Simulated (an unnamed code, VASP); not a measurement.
NiSb2: VASP beside the unnamed code

```xyz
6
Lattice="5.5841 0.0000 0.0000 0.0000 5.5841 0.0000 0.0000 0.0000 3.6865" Properties=species:S:1:pos:R:3 pbc="T T T"
Ni    0.0000    0.0000    0.0000
Ni    2.7920    2.7920    1.8432
Sb    1.6920    1.6920    0.0000
Sb    1.1001    4.4840    1.8432
Sb    3.8921    3.8921    0.0000
Sb    4.4840    1.1001    1.8432
```

Alike in both runs: task single point; functional r2SCAN; k mesh 3 × 3 × 5; occupations methfessel-paxton of order 1, width 0.0315 eV; no spin polarisation.

```csv
,VASP,unnamed code
version,VASP 6.6.1,unnamed code
potentials or method,"VASP PAW PBE potentials, release 64 (Ni, Sb)",PAW plane waves
plane-wave cutoff (eV),660,500
valence electrons in the cell,40,96
```

|  | VASP | unnamed code | unnamed code less VASP |
| --- | --- | --- | --- |
| gap on the k mesh at the Fermi level (eV) | none | none | - |
| pressure (GPa) | 20.2 | 20.5 | +0.36 |
| traceless stress, the component that is largest in VASP (GPa) | 3.32 | 3.82 | +0.500 |
| rms of the force components (eV/Å) | 0.398 | 0.385 | -0.0138 |

VASP's potentials were made for PBE, not for r2SCAN. Atom by atom the forces differ by 0.014 eV/Å (rms over components). A gap of «none» marks a metal or a gap that the smearing closes. VASP's potentials hold 40 valence electrons a cell and the unnamed code's 96, so a difference there can come from the potentials and not from the codes.

The k mesh is coarse, so the values compare programs but aren't converged. Neither program's run includes spin-orbit coupling.
